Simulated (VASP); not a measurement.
Write the native input for VASP 6.6.1 that does the following.

* Task: single point
* Functional: PBE
* Potentials or basis: VASP PAW PBE potentials, release 64 (Mg)
* Cutoff: 520 eV
* k mesh: 4 × 4 × 4
* Occupations: gaussian, width 0.1 eV
* Spin: no spin polarisation
* Dipole correction: no
* Further INCAR settings: ALGO = Normal; EDIFF = 1e-07; NBANDS = 15

The structure of Mg lies in POSCAR:

```
Mg
1.0
    5.2570849783      0.0000000000      0.0000000000
    0.0000000000      5.7140418582      0.0000000000
   -2.3580889391      0.0000000000      5.1983797529
Mg
6
Direct
    0.0000000000      0.0000000000      0.0000000000
    0.0000000000      0.5000000000      0.5000000000
    0.4250000000      0.3600000000      0.2650000000
    0.5750000000      0.8600000000      0.2350000000
    0.5750000000      0.6400000000      0.7350000000
    0.4250000000      0.1400000000      0.7650000000
```

The input as run:

INCAR

```
  PREC = Accurate
  ENCUT = 520
  EDIFF = 1E-7
  ISMEAR = 0
  SIGMA = 0.1
  LREAL = F
  LASPH = T
  NELM = 100
  ALGO = Normal
  ISIF = 2
  LWAVE = F
  LCHARG = F
  GGA = PE
  NBANDS = 15
```

KPOINTS

```
Automatic mesh
0
Gamma
  4 4 4
```

Potentials or basis: VASP PAW PBE potentials, release 64 (Mg).

Command:

```sh
$ cat potpaw_PBE.64/Mg/POTCAR > POTCAR
$ mpirun -np 1 vasp_std > vasp.out
```

It gave:

```yaml
Pressure: 1.2 GPa
Largest_force: 0.503 eV/Å
Band_gap_on_the_k_mesh: zero (bands 6 and 7 overlap by 1.35 eV)
```

Caveat: the stress differs along the axes, from -2 to 5 GPa.

Wall time 87 s on 1 thread of Oxide Virtual Turin-like Processor, on a shared host, peak memory 0.21 GiB.
